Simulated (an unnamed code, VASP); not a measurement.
One calculation of AgRh, two programs

Contents of POSCAR:

```
AgRh
1.0
    2.7959833597      0.0000000000      0.0000000000
   -1.3979916799      2.4213926181      0.0000000000
    0.0000000000      0.0000000000      4.8404479744
Ag Rh
1 1
Direct
    0.0000000000      0.0000000000      0.5000000000
    0.6666666667      0.3333333333      0.0000000000
```

Contents of INCAR.step1:

```
PREC = Accurate ; ENCUT = 520
EDIFF = 1E-5 ; ISMEAR = -1
SIGMA = 0.05 ; LREAL = F
LASPH = T ; NELM = 80
ALGO = Normal ; ISIF = 2
LWAVE = T ; LCHARG = F
NBANDS = 20 ; GGA = PE
```

Contents of INCAR.step2:

```
PREC = Accurate ; ENCUT = 520
EDIFF = 1E-6 ; ISMEAR = -1
SIGMA = 0.05 ; LREAL = F
LASPH = T ; NELM = 80
ALGO = Normal ; ISIF = 2
LWAVE = F ; LCHARG = F
GGA = PE ; LHFCALC = T
AEXX = 0.25 ; PRECFOCK = Normal
NBANDS = 20 ; ISTART = 1
```

File KPOINTS:

```
Automatic mesh
0
Gamma
  6 6 4
```

File input.yaml:

```yaml
crystal:
  lattice:
    - [2.7959833597, 0.0, 0.0]
    - [-1.3979916799, 2.4213926181, 0.0]
    - [0.0, 0.0, 4.8404479744]
  atoms:
    - { symbol: Ag, position: [0.0, 0.0, 0.5] }
    - { symbol: Rh, position: [0.6666666667, 0.3333333333, 0.0] }
hamiltonian:
  xc: pbe0
  pseudopotentials: { kind: paw }
kpoints:
  mp_grid: { grid: [6, 6, 4] }
scf:
  occupations: { method: fermi_dirac, width: 0.05 }
output:
  forces: true
  stress: true
  eigenvalues: true
```

Alike in both runs: task single point; functional PBE0; k mesh 6 × 6 × 4; occupations fermi-dirac, width 0.05 eV; no spin polarisation.

|  | VASP | unnamed code |
| --- | --- | --- |
| version | VASP 6.6.1 | unnamed code |
| potentials or method | VASP PAW PBE potentials, release 64 (Ag, Rh_pv) | unnamed-code PAW |
| plane-wave cutoff (eV) | 520 | 420 |
| valence electrons in the cell | 26 | 36 |

The unnamed code gave:

| Item | Value |
| --- | --- |
| gap on the k mesh at the Fermi level (eV) | none |
| pressure (GPa) | -9.1 |
| traceless stress, the component that is largest in VASP (GPa) | -0.95 |

Task: What did VASP give for the same quantities?

Result: gap on the k mesh at the Fermi level (eV): none; pressure (GPa): -9.0; traceless stress, the component that is largest in VASP (GPa): -0.08.

A gap of «none» marks a metal or a gap that the smearing closes. VASP's potentials hold 26 valence electrons a cell and the unnamed code's 36, so a difference there can come from the potentials and not from the codes.

The k mesh is coarse, so the values compare programs but aren't converged.

How long it took:

- unnamed code: 51 s of wall time on 1 NVIDIA H100 GPU, with 2 threads of an AMD EPYC 7R13 (Zen 3).

Each run was timed once on a host shared with other jobs, which can slow it. A time includes anything else that the run computed. The unnamed code was a development build.
